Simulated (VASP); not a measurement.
Input of a VASP 6.6.1 run:

Contents of INCAR:

```
PREC = Accurate
ENCUT = 520
EDIFF = 1E-6
ISMEAR = 0
SIGMA = 0.03
LREAL = False
LASPH = True
NELM = 60
ALGO = Normal
ISIF = 2
LWAVE = False
LCHARG = True
GGA = CA
LELF = True
LVHAR = True
NBANDS = 16
```

The input KPOINTS:

```
regular mesh
0
Gamma
  10 10 10
```

File POSCAR:

```
Si
1.0
   -3.3012718576      3.3012718576      1.7652375766
    3.3012718576     -3.3012718576      1.7652375766
    3.3012718576      3.3012718576     -1.7652375766
Si
4
Direct
    0.1788433299      0.1788433299      0.3576866598
    0.8211566701      0.8211566701      0.6423133402
    0.1788433299      0.8211566701      0.0000000000
    0.8211566701      0.1788433299      0.0000000000
```

Potentials or basis: VASP PAW LDA potentials, release 64 (Si).

Run with:

```console
$ cat potpaw_LDA.64/Si/POTCAR > POTCAR
$ mpirun -np 1 vasp_std > vasp.out
```

(1) What does it give for the pressure?

(2) Predict the band gap on the k mesh.

Answers

(1) 9.2 GPa.

(2) zero (bands 8 and 9 overlap by 0.08 eV).

Caveat: the cell differs from its parent crystal (strain -0.0750 x Voigt [0, 0, 1, 0, 0, 0]); the stress differs along the axes, from 3 to 21 GPa; semilocal functionals underestimate gaps, and a narrow one can read as zero; forces of over 1 eV/Å act on the atoms, so gaps and moduli don't describe the material at rest.

The LDA single point behind this (4 atoms in its input) took 69 s of wall time on one MPI rank of Intel Xeon 6975P-C (Granite Rapids). The host was shared with other jobs, which can slow a run.
